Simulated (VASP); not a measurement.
# ZnO: single point with PBEsol

Crystal: ZnO.

```
Zn O
1.0
     3.23052    0.00000    0.00000
    -1.61526    2.79771    0.00000
     0.00000    0.00000    5.21394
Zn O
2 2
Direct
  0.66667 0.33333 0.50064
  0.33333 0.66667 0.00064
  0.66667 0.33333 0.87967
  0.33333 0.66667 0.37967
```

```yaml
Program: VASP 6.6.1
Task: single point
Functional: PBEsol
Potentials_or_basis: VASP PAW PBE potentials, release 64 (Zn, O_h)
Cutoff: 1340 eV
k_mesh: 9 × 9 × 6
Occupations: gaussian, width 0.02 eV
Spin: no spin polarisation
Dipole_correction: no
Further_INCAR_settings: ALGO = Normal; EDIFF = 1e-06; NBANDS = 26
```

```
Pressure               : 0.8 GPa
Band gap on the k mesh : 0.69 eV
```

Forces on the atoms (eV/Å):
```
Zn   0.000  0.000  0.002
Zn   0.000  0.000  0.002
O    0.000  0.000 -0.002
O    0.000  0.000 -0.002
```

Levels at points of the mesh, in eV from the valence-band top:
```csv
k point,band 14,band 15,band 16,band 17,band 18,band 19,band 20,band 21,band 22,band 23
"(0.00, 0.00, 0.00)",-0.81,-0.81,-0.09,0.00,0.00,0.69,5.16,8.10,12.83,12.83
"(0.00, 0.00, 0.50)",-2.27,-0.40,-0.40,-0.40,-0.40,3.38,3.38,9.96,9.96,13.12
```

It took 4.2 min on 1 thread of AMD EPYC 7R13 Processor (Zen 3), with other jobs on the host, peak memory 0.4 GiB.

Caveat: semilocal functionals underestimate gaps, and a narrow one can read as zero; the PAW data sets were made with another functional, which shifts forces and pressure a little.
